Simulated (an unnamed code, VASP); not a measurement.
Two plane-wave programs on ZrTi3C4

POSCAR

```
ZrTi3C4
1.0
   -2.2242579000      2.2242579000      4.4291169000
    2.2242579000     -2.2242579000      4.4291169000
    2.2242579000      2.2242579000     -4.4291169000
Zr Ti C
1 3 4
Direct
    0.5000000000      0.5000000000      0.0000000000
    0.0000000000      0.0000000000      0.0000000000
    0.7500000000      0.2500000000      0.5000000000
    0.2500000000      0.7500000000      0.5000000000
    0.2439420000      0.2439420000      0.0000000000
    0.0000000000      0.5000000000      0.5000000000
    0.7560580000      0.7560580000      0.0000000000
    0.5000000000      0.0000000000      0.5000000000
```

File INCAR.step1:

```
ALGO     = Normal         # electronic algorithm
EDIFF    = 1E-4           # SCF threshold, eV
ENCUT    = 520            # plane-wave cutoff, eV
GGA      = PE             # functional
ISMEAR   = 0              # smearing method
LASPH    = True           # aspherical terms in the spheres
LCHARG   = False          # write CHGCAR
LREAL    = False          # projectors in reciprocal space
LWAVE    = True           # write WAVECAR
NBANDS   = 42             # bands
NELM     = 60             # most SCF steps
PREC     = Accurate       # precision mode
SIGMA    = 0.1            # smearing width, eV
```

INCAR.step2

```
ALGO     = Normal         # electronic algorithm
EDIFF    = 1E-6           # SCF threshold, eV
ENCUT    = 520            # plane-wave cutoff, eV
ISIF     = 2              # what is computed and relaxed
ISMEAR   = 0              # smearing method
ISTART   = 1            
LASPH    = True           # aspherical terms in the spheres
LCHARG   = True           # write CHGCAR
LELF     = True           # ELF
LMIXTAU  = True         
LREAL    = False          # projectors in reciprocal space
LVHAR    = True         
LWAVE    = False          # write WAVECAR
METAGGA  = R2SCAN         # meta-GGA
NBANDS   = 42             # bands
NELM     = 60             # most SCF steps
PREC     = Accurate       # precision mode
SIGMA    = 0.1            # smearing width, eV
```

KPOINTS

```
k-points
0
Gamma
  12 12 12
```

Input for the unnamed code:

```yaml
crystal:
  lattice:
    - [-2.2242579, 2.2242579, 4.4291169]
    - [2.2242579, -2.2242579, 4.4291169]
    - [2.2242579, 2.2242579, -4.4291169]
  atoms:
    - { symbol: Zr, position: [0.5, 0.5, 0.0] }
    - { symbol: Ti, position: [0.0, 0.0, 0.0] }
    - { symbol: Ti, position: [0.75, 0.25, 0.5] }
    - { symbol: Ti, position: [0.25, 0.75, 0.5] }
    - { symbol: C, position: [0.243942, 0.243942, 0.0] }
    - { symbol: C, position: [0.0, 0.5, 0.5] }
    - { symbol: C, position: [0.756058, 0.756058, 0.0] }
    - { symbol: C, position: [0.5, 0.0, 0.5] }
basis:
  ecutwfc: 500
kpoints:
  mp_grid: { grid: [12, 12, 12] }
  band_path:
    path:
      - [[0.0, 0.0, 0.0], [0.0, 0.0, 0.5], [0.25, 0.25, 0.25], [0.0, 0.5, 0.0], [0.0, 0.0, 0.0], [0.5, 0.5, -0.5], [0.31304868, 0.68695132, -0.31304868]]
      - [[-0.31304868, 0.31304868, 0.31304868], [0.0, 0.0, 0.0]]
      - [[0.0, 0.0, 0.5], [-0.12609736, 0.12609736, 0.5]]
      - [[0.5, 0.5, -0.12609736], [0.5, 0.5, -0.5]]
    npoints: 14
hamiltonian:
  xc: r2scan
scf:
  occupations: { method: gaussian, width: 0.1 }
  n_extra_bands: 20
output:
  forces: true
  stress: true
  eigenvalues: true
  populations: true
  dos: { projected: true, de: 0.02, nscf_kmesh: { grid: [15, 15, 15] } }
  bader: true
  write_density: true
  write_potential: true
  elf: true
  volumetric_format: npy
```

Alike in both runs: task single point; functional r2SCAN; k mesh 12 × 12 × 12; occupations gaussian, width 0.1 eV; no spin polarisation.

|  | VASP | unnamed code |
| --- | --- | --- |
| version | VASP 6.6.1 | unnamed code |
| potentials or method | VASP PAW PBE potentials, release 64 (Zr_sv, Ti_sv, C) | scalar-relativistic, plane waves, PAW |
| plane-wave cutoff (eV) | 520 | 500 |
| valence electrons in the cell | 64 | 64 |

|  | VASP | unnamed code | unnamed code less VASP |
| --- | --- | --- | --- |
| gap on the k mesh at the Fermi level (eV) | none | none | - |
| pressure (GPa) | 0.2 | -0.5 | -0.71 |
| rms of the force components (eV/Å) | 0.002 | 0.004 | +0.0016 |

VASP's potentials were made for PBE, not for r2SCAN. Atom by atom the forces differ by 0.002 eV/Å (rms over components). A gap of «none» marks a metal or a gap that the smearing closes. The functional is the same, so the differences come from potentials, cutoffs and numerics.

Time and hardware:

- unnamed code: 66 s of wall time on 4 threads of an Arm Neoverse V2, started by `dft run input.yaml --threads 4 --pin off --max-ram 8192MiB --backend cpu --events-out ev --progress --plain --runs-dir out`.

Each time is that of a single run on a shared host, so it is rough. A run may also have computed things that aren't shown. The unnamed code was a development build.
